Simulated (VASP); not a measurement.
**Hg2O: single point with PBE**

Hg2O:

```xyz
3
Lattice="3.6380 -0.2090 -0.0386 0.2422 3.6354 -0.0729 0.8597 0.8047 5.0536" Properties=species:S:1:pos:R:3 pbc="T T T"
Hg    1.2800    1.2307    0.9832
Hg    4.0902    3.7319    3.0851
O     2.5566    3.5158    4.5553
```

| Item | Value |
| --- | --- |
| Program | VASP 6.6.1 |
| Task | single point |
| Functional | PBE |
| Potentials or basis | VASP PAW PBE potentials, release 64 (Hg, O) |
| Cutoff | 520 eV |
| k mesh | 10 × 10 × 8 |
| Occupations | gaussian, width 0.1 eV |
| Spin | no spin polarisation |
| Dipole correction | no |
| Further INCAR settings | ALGO = Normal; EDIFF = 1e-06; NBANDS = 22 |

* Pressure: 0.8 GPa
* Largest force: 0.101 eV/Å
* Band gap on the k mesh: zero (bands 15 and 16 overlap by 0.40 eV)

Forces in eV/Å, atoms in the order of the input:
```
Hg   0.007 -0.061  0.019
Hg   0.060 -0.014 -0.018
O   -0.067  0.075 -0.001
```

Stress tensor (GPa, compression positive):
```
 0.59  0.21 -0.64
 0.21  0.52 -0.56
-0.64 -0.56  1.18
```

Levels at points of the mesh, in eV from the Fermi level:
```tsv
k point	band 11	band 12	band 13	band 14	band 15	band 16	band 17	band 18	band 19	band 20
(0.00, 0.00, 0.00)	-5.22	-5.14	-3.02	-1.30	-1.02	3.57	3.69	8.04	8.81	8.83
(0.50, 0.00, 0.00)	-5.07	-4.26	-2.14	-1.33	-0.93	0.88	3.34	6.37	7.37	8.95
(0.00, 0.50, 0.00)	-5.07	-4.26	-2.14	-1.33	-0.93	0.88	3.34	6.37	7.37	8.95
(0.50, 0.50, 0.00)	-5.10	-3.17	-2.95	-1.88	-0.62	2.43	3.15	4.82	5.84	8.00
(0.00, 0.00, 0.50)	-5.33	-5.06	-1.35	-1.26	-0.51	-0.37	7.45	7.71	8.56	8.60
(0.50, 0.00, 0.50)	-5.19	-3.74	-3.33	-2.03	-0.97	2.14	3.19	4.52	9.37	9.62
(0.00, 0.50, 0.50)	-5.19	-3.74	-3.33	-2.03	-0.97	2.14	3.19	4.52	9.37	9.62
(0.50, 0.50, 0.50)	-4.75	-3.19	-2.85	-2.13	0.04	2.06	3.03	3.43	6.45	6.92
```

Run time: 5.6 min on 1 thread of Intel(R) Xeon(R) Platinum 8488C (Sapphire Rapids), on a shared host, peak memory 0.59 GiB.

Caveat: semilocal functionals underestimate gaps, and a narrow one can read as zero; spin-orbit coupling is left out, which moves the levels of the heavy elements.
